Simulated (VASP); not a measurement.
A run of VASP 6.6.1:

File POSCAR:

```
CaHN
1.0
   -1.7640407162      1.7993215305      2.8390341091
    1.7640407162     -1.7993215305      2.8390341091
    1.7640407162      1.7993215305     -2.8390341091
Ca H N
1 1 1
Direct
    0.0517159100      0.0517159100      0.0000000000
    0.6399354400      0.6399354400      0.0000000000
    0.4583496500      0.4583496500      0.0000000000
```

The input INCAR.step1:

```
SYSTEM = CaHN
PREC = Accurate ; ENCUT = 520
ISMEAR = 0 ; SIGMA = 0.05
LREAL = .FALSE. ; LASPH = .TRUE.
NELM = 100 ; NBANDS = 15
GGA = PE ; ALGO = Normal
EDIFF = 1E-4 ; LWAVE = .TRUE.
LCHARG = .FALSE.
```

Contents of INCAR.step2:

```
SYSTEM = CaHN
PREC = Accurate ; ENCUT = 520
EDIFF = 1E-6 ; ISMEAR = 0
SIGMA = 0.05 ; LREAL = .FALSE.
LASPH = .TRUE. ; NELM = 100
ALGO = Normal ; ISIF = 2
LWAVE = .FALSE. ; LCHARG = .FALSE.
METAGGA = R2SCAN ; LMIXTAU = .TRUE.
NBANDS = 15 ; ISTART = 1
```

KPOINTS

```
regular mesh
0
G
  10 10 10
  0 0 0
```

Potentials or basis: VASP PAW PBE potentials, release 64 (Ca_sv, H, N).

The run is started by

```bash
$ cat potpaw_PBE.64/Ca_sv/POTCAR potpaw_PBE.64/H/POTCAR potpaw_PBE.64/N/POTCAR > POTCAR
$ cp INCAR.step1 INCAR
$ mpirun -np 1 vasp_std > vasp.out
$ cp INCAR.step2 INCAR
$ mpirun -np 1 vasp_std > vasp.out
```

Hardware: 1 thread of Intel(R) Xeon(R) 6975P-C (Granite Rapids), with other jobs on the host.

**Question.** Estimate the wall time of this run.

**Answer.** Wall time 2.5 min on 1 thread of Intel(R) Xeon(R) 6975P-C (Granite Rapids), on a shared host, peak memory 0.24 GiB. Counts: k points 171.
